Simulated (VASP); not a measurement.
Write the native input for VASP 6.6.1 that does the following.

```
Task                   : single point
Functional             : PBEsol
Potentials or basis    : VASP PAW PBE potentials, release 64 (Cu, O)
Cutoff                 : 520 eV
k mesh                 : 8 × 8 × 1
Occupations            : gaussian, width 0.05 eV
Spin                   : no spin polarisation
Dipole correction      : yes
Further INCAR settings : ALGO = Normal; EDIFF = 1e-06; NBANDS = 111; NELMDL = -8
```

The structure of Cu7O3 lies in POSCAR:

```
Cu7O3
1.0
    4.2223527968      0.0000000000      0.0000000000
    0.0000000000      4.2223527968      0.0000000000
    0.0000000000      0.0000000000     27.6670583905
Cu O
14 6
Direct
    0.7500000000      0.7500000000      0.2710804992
    0.2500000000      0.2500000000      0.2710804992
    0.2500000000      0.7500000000      0.3473869995
    0.7500000000      0.2500000000      0.3473869995
    0.7500000000      0.7500000000      0.4236934997
    0.2500000000      0.2500000000      0.4236934997
    0.2500000000      0.7500000000      0.5000000000
    0.7500000000      0.2500000000      0.5000000000
    0.7500000000      0.7500000000      0.5763065003
    0.2500000000      0.2500000000      0.5763065003
    0.2500000000      0.7500000000      0.6526130005
    0.7500000000      0.2500000000      0.6526130005
    0.7500000000      0.7500000000      0.7289195008
    0.2500000000      0.2500000000      0.7289195008
    0.5000000000      0.5000000000      0.3092337493
    0.0000000000      0.0000000000      0.3855402496
    0.5000000000      0.5000000000      0.4618467499
    0.0000000000      0.0000000000      0.5381532501
    0.5000000000      0.5000000000      0.6144597504
    0.0000000000      0.0000000000      0.6907662507
```

The input as run:

INCAR

```
SYSTEM = Cu7O3
PREC = Accurate
ENCUT = 520
EDIFF = 1E-6
ISMEAR = 0
SIGMA = 0.05
LREAL = .FALSE.
LASPH = .TRUE.
NELM = 120
ALGO = Normal
ISIF = 2
LWAVE = .FALSE.
LCHARG = .FALSE.
LDIPOL = .TRUE.
IDIPOL = 3
DIPOL = 0.5 0.5 0.500
GGA = PS
NBANDS = 111
GGA_COMPAT = .FALSE.
NELMDL = -8
```

KPOINTS

```
Automatic mesh
0
G
  8 8 1
  0 0 0
```

Potentials or basis: VASP PAW PBE potentials, release 64 (Cu, O).

The run is started by

```sh
$ cat potpaw_PBE.64/Cu/POTCAR potpaw_PBE.64/O/POTCAR > POTCAR
$ mpirun -np 1 vasp_std > vasp.out
```

It gave:

| Item | Value |
| --- | --- |
| Largest force | 1.454 eV/Å |
| Band gap on the k mesh | zero (bands 95 and 96 overlap by 0.91 eV) |

Caveat: the PAW data sets were made with another functional, which shifts forces and pressure a little.

Wall time 31 min on 1 thread of AMD EPYC 9R45 96-Core Processor (Zen 5), with other jobs on the host, peak memory 0.95 GiB.
